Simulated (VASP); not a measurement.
A run of VASP 6.6.1:

File INCAR:

```
ALGO = Normal ; EDIFF = 1E-6
ENCUT = 520 ; GGA = PE
ISIF = 2 ; ISMEAR = 0
LASPH = True ; LCHARG = False
LREAL = False ; LWAVE = False
NBANDS = 20 ; NELM = 100
PREC = Accurate ; SIGMA = 0.1
```

Contents of KPOINTS:

```
k-points
0
Gamma
  12 12 8
```

POSCAR

```
In
1.0
    3.3354847820      0.0000000000      0.0000000000
   -1.6677423910      2.8886145552      0.0000000000
    0.0000000000      0.0000000000      5.5091429200
In
2
Direct
    0.3434617522      0.6352848438      0.2650404521
    0.6666666700      0.3333333300      0.7500000000
```

Potentials or basis: VASP PAW PBE potentials, release 64 (In_d).

Run with:

```bash
$ cat potpaw_PBE.64/In_d/POTCAR > POTCAR
$ mpirun -np 1 vasp_std > vasp.out
```

Hardware: 1 thread of Intel(R) Xeon(R) 6975P-C (Granite Rapids) (shared host).

Problem. Estimate the wall time of this run.

Solution. It took 3.3 min on 1 thread of Intel(R) Xeon(R) 6975P-C (Granite Rapids), with other jobs on the host, peak memory 0.56 GiB. Counts: scf iterations 11, k points 580.
